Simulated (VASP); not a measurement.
A run of VASP 6.6.1:

INCAR

```
SYSTEM = SrPt2
  PREC = Accurate
  ENCUT = 500
  EDIFF = 1E-6
  ISMEAR = 0
  SIGMA = 0.0384
  LREAL = .FALSE.
  LASPH = .TRUE.
  NELM = 120
  ALGO = Normal
  ISIF = 2
  LWAVE = .FALSE.
  LCHARG = .TRUE.
  GGA = PS
  LELF = .TRUE.
  LVHAR = .TRUE.
  NBANDS = 39
  ISYM = 0
  GGA_COMPAT = .FALSE.
```

File KPOINTS:

```
Automatic mesh
0
G
  4 4 4
  0 0 0
```

Contents of POSCAR:

```
SrPt2
1.0
    0.0000000000      3.8883820000      3.8883820000
    3.8883820000      0.0000000000      3.8883820000
    3.8883820000      3.8883820000      0.0000000000
Pt Sr
4 2
Direct
    0.6250000000      0.6250000000      0.6250000000
    0.1250000000      0.6250000000      0.6250000000
    0.6250000000      0.6250000000      0.1250000000
    0.6250000000      0.1250000000      0.6250000000
    0.0000000000      0.0000000000      0.0000000000
    0.2500000000      0.2500000000      0.2500000000
```

Potentials or basis: VASP PAW PBE potentials, release 64 (Pt, Sr_sv).

Launch:

```bash
$ cat potpaw_PBE.64/Pt/POTCAR potpaw_PBE.64/Sr_sv/POTCAR > POTCAR
$ mpirun -np 1 vasp_std > vasp.out
```

Hardware: 1 thread of Intel Xeon 8481C, with other jobs on the host.

**Question.** Estimate the wall time of this run.

**Answer.** Wall time 2.7 min on 1 thread of Intel Xeon 8481C, with other jobs on the host, peak memory 0.32 GiB. Counts: scf iterations 14, k points 36.
